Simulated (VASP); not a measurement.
Input of a VASP 6.6.1 run:

Contents of INCAR:

```
SYSTEM = Se
PREC = Accurate
ENCUT = 500
EDIFF = 1E-6
ISMEAR = 0
SIGMA = 0.1
LREAL = .False.
LASPH = .True.
NELM = 120
ALGO = Normal
ISIF = 2
LWAVE = .False.
LCHARG = .False.
GGA = PS
NBANDS = 9
GGA_COMPAT = .False.
```

Contents of KPOINTS:

```
regular mesh
0
Gamma
  20 20 20
  0 0 0
```

The input POSCAR:

```
Se
1.0
   -1.5716578637      1.5716578637      1.5716578637
    1.5716578637     -1.5716578637      1.5716578637
    1.5716578637      1.5716578637     -1.5716578637
Se
1
Direct
    0.0000000000      0.0000000000      0.0000000000
```

Potentials or basis: VASP PAW PBE potentials, release 64 (Se).

The run is started by

```console
$ cat potpaw_PBE.64/Se/POTCAR > POTCAR
$ mpirun -np 1 vasp_std > vasp.out
```

Q: Estimate the band gap on the k mesh.

A: Zero (bands 3 and 4 overlap by 10.09 eV).

Q: Predict the pressure.

A: 30.4 GPa.

Caveat: the cell stands under pressure; the PAW data sets were made with another functional, which shifts forces and pressure a little.

Timing: the PBEsol single point behind this needed 36 s on one MPI rank of Intel Xeon 8481C. The host was shared with other jobs, which can slow a run.
